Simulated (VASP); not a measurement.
Input of a VASP 6.6.1 run:

File INCAR:

```
PREC = Accurate ; ENCUT = 600
EDIFF = 1E-6 ; ISMEAR = -1
SIGMA = 0.05 ; LREAL = False
LASPH = True ; NELM = 120
ALGO = Normal ; ISIF = 2
LWAVE = False ; LCHARG = False
NBANDS = 12 ; GGA_COMPAT = False
```

KPOINTS

```
Automatic mesh
0
Gamma
  18 18 18
```

POSCAR

```
Cu
1.0
    0.0000000000      1.7234122172      1.7234122172
    1.7234122172      0.0000000000      1.7234122172
    1.7234122172      1.7234122172      0.0000000000
Cu
1
Direct
    0.0000000000      0.0000000000      0.0000000000
```

Potentials or basis: VASP PAW LDA potentials, release 64 (Cu).

Run with:

```console
$ cat potpaw_LDA.64/Cu/POTCAR > POTCAR
$ mpirun -np 1 vasp_std > vasp.out
```

Task: What does it give for the pressure?

Result: 14.5 GPa.

Task: What does it give for the band gap on the k mesh?

Result: Zero (an odd number of electrons rules out a gap without spin polarisation).

Caveat: the cell stands under pressure.

Cost: the LDA single point behind this took 24 s of wall time on one MPI rank of Intel Xeon 8481C. The host was shared, so the time is rough.
